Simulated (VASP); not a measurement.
Runs of VASP 6.6.1 on AlAs. The structure is that of space group F-43m (No. 216), or close to it. The cells are those of the table. 

| task | cell | k mesh | smearing | gap on the mesh (eV) | pressure (GPa) | relaxed volume (Å³/atom) |
| --- | --- | --- | --- | --- | --- | --- |
| single point | a = 4.003 Å, angles 60.0°, 2 atoms | 6 × 6 × 6 | gaussian 0.1 eV | 1.43 | 2.8 | - |
| relaxation of cell and atoms | relaxed from a = 4.003 Å, angles 60.0°, 2 atoms | 8 × 8 × 8 | gaussian 0.02 eV | 1.50 | 0.0 | 23.55 |
| relaxation of cell and atoms | relaxed from a = 4.050 Å, angles 60.0°, 2 atoms | 8 × 8 × 8 | gaussian 0.01 eV | 1.50 | 0.0 | 23.55 |
| single point | a = 4.051 Å, angles 60.0°, 2 atoms | 8 × 8 × 8 | gaussian 0.01 eV | (a) | 0.2 | - |

Alike in all rows: level PBE; potentials or basis VASP PAW PBE potentials, release 64 (Al, As); no spin polarisation; cutoff (eV) 500.

Task: Fill in the values left out.

Result: (a) 1.49.

A k mesh can miss the band edges, and the runs leave out spin-orbit coupling on As.

Wall times with 2 atoms in the input: PBE single point (2 runs), 13 to 16 s each; PBE cell relaxation (2 runs), 21 to 24 s each. They ran on one MPI rank of Intel Xeon 8259CL. Launch command: `mpirun -np 1 vasp_std > vasp.out`. This isn't a like-for-like benchmark. The hosts were shared with other jobs, which can slow a run.
